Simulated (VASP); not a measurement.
# Lu (P6_3/mmc) in VASP: settings compared

Aim: see how the results for Lu move with the level of theory and the settings. Levels: LDA, PBE. Tasks: single point.

Everything below comes from runs of VASP 6.6.1. Logs are shortened: lines on timing, memory, paths and dates and some standing lists are left out, and cuts for length are marked.

### 1 The cell of the first run

The structure is hexagonal, space group P6_3/mmc (No. 194). The conventional cell has a = 3.503 Å, b = 3.503 Å, c = 5.551 Å, α = 90.00°, β = 90.00°, γ = 120.00°. Lu (site symmetry -6m2) has 12 Lu at 3.43 to 3.50 Å within 4.5 Å.

### 2 Single point, LDA

INCAR

```
SYSTEM = Lu
ALGO = Normal ; EDIFF = 1E-6
ENCUT = 600 ; GGA = CA
GGA_COMPAT = .False. ; ISIF = 2
ISMEAR = -1 ; LASPH = .True.
LCHARG = .False. ; LREAL = .False.
LWAVE = .False. ; NBANDS = 32
NELM = 120 ; PREC = Accurate
SIGMA = 0.01
```

KPOINTS

```
k-points
0
Gamma
  6 6 3
  0 0 0
```

POSCAR

```
Lu
1.0
    3.5031000000      0.0000000000      0.0000000000
   -1.7515500000      3.0337740000      0.0000000000
    0.0000000000      0.0000000000      5.5509000000
Lu
2
Direct
    0.3333333333      0.6666666667      0.2500000000
    0.6666666667      0.3333333333      0.7500000000
```

Potentials or basis: VASP PAW PBE potentials, release 64 (Lu).

Run with:

```console
> cat potpaw_PBE.64/Lu/POTCAR > POTCAR
> mpirun -np 1 vasp_std > vasp.out
```

OUTCAR:

```text
SYSTEM = Lu
   EDIFF = 1E-6
   ENCUT = 600
   GGA = CA
   ISIF = 2
   ISMEAR = -1
   LASPH = .True.
   LREAL = .False.
   NELM = 120
   PREC = Accurate

 ion  position               nearest neighbor table
   1  0.333  0.667  0.250-   2 3.43   2 3.43   2 3.43   2 3.43   2 3.43   2 3.43
   2  0.667  0.333  0.750-   1 3.43   1 3.43   1 3.43   1 3.43   1 3.43   1 3.43

  LATTYP: Found a hexagonal cell.
 ALAT       =     3.5031000000
 C/A-ratio  =     1.5845679541

  Lattice vectors:

 A1 = (   3.5031000000,   0.0000000000,   0.0000000000)
 A2 = (  -1.7515500000,   3.0337740000,   0.0000000000)
 A3 = (   0.0000000000,   0.0000000000,   5.5509000000)

Analysis of symmetry for initial positions (statically):
=====================================================================
 Subroutine PRICEL returns:
 Original cell was already a primitive cell.

 Routine SETGRP: Setting up the symmetry group for a
 hexagonal supercell.

 Subroutine GETGRP returns: Found 24 space group operations
 (whereof 12 operations were pure point group operations)
 out of a pool of 24 trial point group operations.

The static configuration has the point symmetry D_3d.
 The point group associated with its full space group is D_6h.

Analysis of symmetry for dynamics (positions and initial velocities):
=====================================================================
 Subroutine PRICEL returns:
 Original cell was already a primitive cell.

 Routine SETGRP: Setting up the symmetry group for a
 hexagonal supercell.

 Subroutine GETGRP returns: Found 24 space group operations
 (whereof 12 operations were pure point group operations)
 out of a pool of 24 trial point group operations.

The dynamic configuration has the point symmetry D_3d.
 The point group associated with its full space group is D_6h.

 Subroutine INISYM returns: Found 24 space group operations
 (whereof 12 operations are pure point group operations),
 and found     1 'primitive' translations

----------------------------------------------------------------------------------------

                                     Primitive cell

  volume of cell :      58.9928

  direct lattice vectors                    reciprocal lattice vectors
     3.503100000  0.000000000  0.000000000     0.285461448  0.164811222  0.000000000
    -1.751550000  3.033774000  0.000000000     0.000000000  0.329622444  0.000000000
     0.000000000  0.000000000  5.550900000     0.000000000  0.000000000  0.180150967

  length of vectors
[... 67 lines left out ...]
   LSORBIT =      F    spin-orbit coupling
   LASPH  =      T    aspherical Exc in radial PAW
   ENCUT  =  600.0 eV  44.10 Ry    6.64 a.u.   7.00  7.00 11.09*2*pi/ulx,y,z
   NELM   =    120;   NELMIN=  2; NELMDL= -5     # of ELM steps
   EDIFF  = 0.1E-05   stopping-criterion for ELM
   LREAL  =      F    real-space projection
   EDIFFG = 0.1E-04   stopping-criterion for IOM
   NSW    =      0    number of steps for IOM
   IBRION =     -1    ionic relax: 0-MD 1-quasi-New 2-CG
   NFREE  =      0    steps in history (QN), initial steepest desc. (CG)
   ISIF   =      2    stress and relaxation
   ISYM   =      2    0-nonsym 1-usesym 2-fastsym
   POTIM  = 0.5000    time-step for ionic-motion
   TEBEG  =    0.0;   TEEND  =   0.0 temperature during run
   PSTRESS=    0.0 pullay stress
   NELECT =      50.0000    total number of electrons
   NUPDOWN=      -1.0000    fix difference up-down
   EMIN   =  10.00;   EMAX   =-10.00  energy-range for DOS
   EFERMI =   0.00;   METHOD = LEGACY
   ISMEAR =    -1;   SIGMA  =   0.01  broadening in eV -4-tet -1-fermi 0-gaus
   EFERMI_NEDOS =   21; number of points for ismear=-14 and -15
   IALGO  =     38    algorithm
   IMIX   =      4    mixing-type and parameters
     AMIX     =   0.40;   BMIX     =  1.00
     AMIX_MAG =   1.60;   BMIX_MAG =  1.00
  volume/ion in A,a.u.               =      29.50       199.05
  Fermi-wavevector in a.u.,A,eV,Ry     =   1.549287  2.927727 32.657916  2.400289
  Thomas-Fermi vector in A             =   2.654115
   LORBIT       =      0    0 simple, 1 ext, 2 COOP (PROOUT), +10 PAW based schemes
   GGA     = CA    functional components
   LHFCALC =     F    Hartree Fock is set to
   AEXX    =    0.0000 exact exchange contribution
   IVDW    =     0    specifies the selected vdW correction
   LEPSILON=     F    determine dielectric tensor
   LRPA    =     F    only Hartree local field effects (RPA)
 non-spin polarized calculation
  energy-cutoff  :      600.00
  volume of cell :       58.99
 maximum number of plane-waves:      1983
 NGX is ok and might be reduce to    28

 number of electron      50.0000005 magnetization

 Free energy of the ion-electron system (eV)
  ---------------------------------------------------
  ext. energy  EPLUGINS =         0.00000000
  ---------------------------------------------------
  free energy    TOTEN  =       -10.26928924 eV

  energy without entropy =      -10.26774842  energy(sigma->0) =      -10.26851883

 E-fermi :   1.8538     XC(G=0): -10.9105

 val. band max:        1.8538218858   @ k =   0.1667   0.1667   0.3333
 cond. band min:       2.0046878722   @ k =   0.3333   0.0000   0.0000
 fundamental gap:      0.1508659865
 Fermi energy:         1.8538225829

 k-point     1 :       0.0000    0.0000    0.0000
  band No.  band energies     occupation
      1     -54.0518      2.00000
      2     -54.0188      2.00000
      3     -25.1730      2.00000
      4     -24.7503      2.00000
      5     -24.7503      2.00000
      6     -24.6726      2.00000
[... 479 lines left out ...]
     31       7.1100      0.00000
     32       7.1100      0.00000

------------------------ aborting loop because EDIFF is reached ----------------------------------------

  FORCE on cell =-STRESS in cart. coord.  units (eV):
  Direction    XX          YY          ZZ          XY          YZ          ZX
  --------------------------------------------------------------------------------------
  -------------------------------------------------------------------------------------
  Total       -2.1093869     -2.1093875     -2.2828366     -0.0000000      0.0000000      0.0000000
  in kB      -57.2885289    -57.2885443    -61.9992220     -0.0000000      0.0000000      0.0000000
  external PRESSURE =     -58.8587650 kB  Pullay stress =       0.0000000 kB

 VOLUME and BASIS-vectors are now :
 -----------------------------------------------------------------------------
  energy-cutoff  :      600.00
  volume of cell :       58.99
      direct lattice vectors                 reciprocal lattice vectors
     3.503100000  0.000000000  0.000000000     0.285461448  0.164811222  0.000000000
    -1.751550000  3.033774000  0.000000000     0.000000000  0.329622444  0.000000000
     0.000000000  0.000000000  5.550900000     0.000000000  0.000000000  0.180150967

 POSITION                                       TOTAL-FORCE (eV/Angst)
 -----------------------------------------------------------------------------------
     -0.00000      2.02252      1.38773         0.000000     -0.000000      0.000000
      1.75155      1.01126      4.16318        -0.000000      0.000000      0.000000
 -----------------------------------------------------------------------------------
    total drift:                               -0.000000      0.000000     -0.000000

  FREE ENERGIE OF THE ION-ELECTRON SYSTEM (eV)
  ---------------------------------------------------
  free  energy   TOTEN  =       -10.2692892355 eV

  energy  without entropy=      -10.2677484189  energy(sigma->0) =      -10.26851883
```

OSZICAR:

```text
N       E                     dE             d eps       ncg     rms          rms(c)
DAV:   1     0.266328305188E+03    0.26633E+03   -0.20691E+04  1280   0.550E+03
DAV:   2     0.216438482024E+02   -0.24468E+03   -0.23524E+03   984   0.599E+02
DAV:   3    -0.742937195521E+01   -0.29073E+02   -0.28681E+02  1248   0.126E+02
DAV:   4    -0.104408305414E+02   -0.30115E+01   -0.29938E+01  1408   0.273E+01
DAV:   5    -0.105239461151E+02   -0.83116E-01   -0.83084E-01  1392   0.455E+00    0.533E+00
DAV:   6    -0.103042657463E+02    0.21968E+00   -0.80526E-01  1344   0.122E+01    0.230E+00
DAV:   7    -0.102733336682E+02    0.30932E-01   -0.12972E-01  1312   0.213E+00    0.512E-01
DAV:   8    -0.102692296254E+02    0.41040E-02   -0.15523E-02  1440   0.953E-01    0.117E-01
DAV:   9    -0.102693006351E+02   -0.71010E-04   -0.16107E-03  1240   0.228E-01    0.627E-02
DAV:  10    -0.102692890475E+02    0.11588E-04   -0.27747E-04  1416   0.154E-01    0.819E-03
DAV:  11    -0.102692889546E+02    0.92909E-07   -0.16820E-05  1256   0.310E-02    0.995E-03
DAV:  12    -0.102692892355E+02   -0.28096E-06   -0.19392E-06   920   0.133E-02
   1 F= -.10269289E+02 E0= -.10268519E+02  d E =-.154082E-02
```

stdout:

```text
POSCAR found type information on POSCAR Lu
 POSCAR found :  1 types and       2 ions
 scaLAPACK will be used
 -----------------------------------------------------------------------------
|                                                                             |
|                                                                             |
|     You enforced a specific xc type in the INCAR file but a different       |
|     I HOPE YOU KNOW WHAT YOU ARE DOING!                                     |
|                                                                             |
 -----------------------------------------------------------------------------

 LDA part: xc-table for (Slater(with rela. corr.)+CA(PZ))
 , standard interpolation
 POSCAR, INCAR and KPOINTS ok, starting setup
 FFT: planning ... GRIDC
 FFT: planning ... GRID_SOFT
 FFT: planning ... GRID
 WAVECAR not read
 entering main loop
```

Run time: 35 s. Hardware: 1 thread of Intel Xeon 8481C, shared host; peak memory 0.18 GiB.

What came out:

```
Free energy            : -10.2693 eV
Pressure               : -5.9 GPa
Band gap on the k mesh : zero (bands 25 and 26 overlap by 1.25 eV)
```

Levels at points of the mesh, in eV from the Fermi level:
| k point | band 22 | band 23 | band 24 | band 25 | band 26 | band 27 | band 28 | band 29 |
| --- | --- | --- | --- | --- | --- | --- | --- | --- |
| (0.00, 0.00, 0.00) | -4.92 | -4.92 | -2.41 | 0.69 | 2.13 | 2.13 | 2.39 | 2.81 |
| (0.50, 0.00, 0.00) | -4.93 | -2.29 | -1.35 | -0.83 | -0.25 | 1.53 | 1.84 | 2.27 |

Caveat: the k points lie up to 0.38 Å⁻¹ apart, too coarse for converged energies and pressures of a metal; the PAW data sets were made with another functional, which shifts forces and pressure a little; spin-orbit coupling is left out, which moves the levels of the heavy elements.

### 3 Single point, PBE

INCAR

```
PREC = Accurate
ENCUT = 600
EDIFF = 1E-6
ISMEAR = -1
SIGMA = 0.01
LREAL = F
LASPH = T
NELM = 120
ALGO = Normal
ISIF = 2
LWAVE = F
LCHARG = F
GGA = PE
NBANDS = 32
GGA_COMPAT = F
```

KPOINTS

```
regular mesh
0
Gamma
  6 6 3
```

POSCAR is that of step 2.

Potentials or basis: VASP PAW PBE potentials, release 64 (Lu).

Run with:

```console
> cat potpaw_PBE.64/Lu/POTCAR > POTCAR
> mpirun -np 1 vasp_std > vasp.out
```

Wall time 27 s (1 thread of Intel Xeon 8481C, shared host); peak memory 0.2 GiB.

It converged, with:

```yaml
Free_energy: -9.0384 eV
Pressure: -1.0 GPa
Band_gap_on_the_k_mesh: zero (bands 25 and 26 overlap by 1.29 eV)
```

Stress tensor (GPa, compression positive):
```
-0.90  0.00  0.00
 0.00 -0.90  0.00
 0.00  0.00 -1.26
```

Levels at points of the mesh, in eV from the Fermi level:
```
           k point  band 21  band 22  band 23  band 24  band 25  band 26  band 27  band 28  band 29  band 30
(0.00, 0.00, 0.00)    -4.91    -4.88    -4.88    -2.42     0.52     2.20     2.20     2.48     2.90     2.90
(0.50, 0.00, 0.00)    -4.91    -4.89    -2.32    -1.38    -0.84    -0.33     1.51     1.92     2.30     6.16
```

Caveat: the k points lie up to 0.38 Å⁻¹ apart, too coarse for converged energies and pressures of a metal; spin-orbit coupling is left out, which moves the levels of the heavy elements.

The gap in the log of VASP goes by the Fermi energy; the results here count the filled bands.